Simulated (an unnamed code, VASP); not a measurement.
**Two plane-wave programs on SnO2**

POSCAR

```
SnO2
1.0
    0.0000000000      3.7061740619      4.3549526356
   -3.2096408885     -1.8530870310      4.3549526356
    3.2096408885     -1.8530870310      4.3549526356
Sn O
4 8
Direct
    0.4954075275      0.4954075276      0.4954075276
    0.5000000000      0.0000000000      0.0000000000
    0.0000000000      0.0000000000      0.5000000000
    0.0000000000      0.5000000000      0.0000000000
    0.2412464623      0.2412464623      0.2412464623
    0.2412464623      0.7412464623      0.7412464623
    0.7412464623      0.7412464623      0.2412464623
    0.7412464623      0.2412464623      0.7412464623
    0.7587535377      0.7587535377      0.7587535377
    0.7587535377      0.2587535377      0.2587535377
    0.2587535377      0.2587535377      0.7587535377
    0.2587535377      0.7587535377      0.2587535377
```

INCAR.step1

```
SYSTEM = SnO2
PREC = Accurate
ENCUT = 520
ISMEAR = 0
SIGMA = 0.05
LREAL = .FALSE.
LASPH = .TRUE.
NELM = 100
NBANDS = 64
GGA = PE
ALGO = Normal
EDIFF = 1E-4
LWAVE = .TRUE.
LCHARG = .FALSE.
```

File INCAR.step2:

```
SYSTEM = SnO2
PREC = Accurate
ENCUT = 520
EDIFF = 1E-6
ISMEAR = 0
SIGMA = 0.05
LREAL = .FALSE.
LASPH = .TRUE.
NELM = 100
ALGO = Normal
ISIF = 2
LWAVE = .FALSE.
LCHARG = .FALSE.
METAGGA = R2SCAN
LMIXTAU = .TRUE.
NBANDS = 64
ISTART = 1
```

The input KPOINTS:

```
regular mesh
0
G
  6 6 6
  0 0 0
```

Input for the unnamed code:

```yaml
crystal:
  lattice:
    - [0.0, 3.7061740619, 4.3549526356]
    - [-3.2096408885, -1.853087031, 4.3549526356]
    - [3.2096408885, -1.853087031, 4.3549526356]
  atoms:
    - { symbol: Sn, position: [0.4954075275, 0.4954075276, 0.4954075276] }
    - { symbol: Sn, position: [0.5, 0.0, 0.0] }
    - { symbol: Sn, position: [0.0, 0.0, 0.5] }
    - { symbol: Sn, position: [0.0, 0.5, 0.0] }
    - { symbol: O, position: [0.2412464623, 0.2412464623, 0.2412464623] }
    - { symbol: O, position: [0.2412464623, 0.7412464623, 0.7412464623] }
    - { symbol: O, position: [0.7412464623, 0.7412464623, 0.2412464623] }
    - { symbol: O, position: [0.7412464623, 0.2412464623, 0.7412464623] }
    - { symbol: O, position: [0.7587535377, 0.7587535377, 0.7587535377] }
    - { symbol: O, position: [0.7587535377, 0.2587535377, 0.2587535377] }
    - { symbol: O, position: [0.2587535377, 0.2587535377, 0.7587535377] }
    - { symbol: O, position: [0.2587535377, 0.7587535377, 0.2587535377] }
basis:
  ecutwfc: 500
kpoints:
  mp_grid: { grid: [6, 6, 6] }
hamiltonian:
  xc: r2scan
scf:
  occupations: { method: gaussian, width: 0.05 }
output:
  forces: true
  stress: true
  eigenvalues: true
  write_density: true
  write_potential: true
  elf: true
  volumetric_format: npy
```

Alike in both runs: task single point; functional r2SCAN; k mesh 6 × 6 × 6; occupations gaussian, width 0.05 eV; no spin polarisation.

|  | VASP | unnamed code |
| --- | --- | --- |
| version | VASP 6.6.1 | unnamed code |
| potentials or method | VASP PAW PBE potentials, release 64 (Sn_d, O) | scalar-relativistic, plane waves, PAW |
| plane-wave cutoff (eV) | 520 | 500 |
| valence electrons in the cell | 104 | 104 |

|  | VASP | unnamed code | unnamed code less VASP |
| --- | --- | --- | --- |
| gap on the k mesh at the Fermi level (eV) | 2.38 | 2.39 | +0.003 |
| least direct gap on the mesh (eV) | 2.38 | 2.39 | +0.003 |
| pressure (GPa) | 1.2 | 0.1 | -1.15 |
| traceless stress, the component that is largest in VASP (GPa) | -0.79 | -0.08 | +0.715 |
| rms of the force components (eV/Å) | 0.177 | 0.169 | -0.0081 |

VASP's potentials were made for PBE, not for r2SCAN. Atom by atom the forces differ by 0.040 eV/Å (rms over components). With one functional, cell and mesh, what is left measures potentials, basis and numerics.

How long it took:

|  | unnamed code | VASP |
| --- | --- | --- |
| wall time | 83 s | not given |
| run on | 1 thread | 1 core |
| processor | Arm Neoverse V1 | Intel Xeon Platinum 8488C (Sapphire Rapids) |
| launch command | `dft run input.yaml --threads 1 --pin off --max-ram 2560MiB --backend cpu --events-out ev --progress --plain --runs-dir out` | `mpirun -np 1 vasp_std > vasp.out` |

Each run was timed once on a host shared with other jobs, which can slow it. A run may also have computed things that aren't shown. The unnamed code was a development build. These times show the scale of the cost.
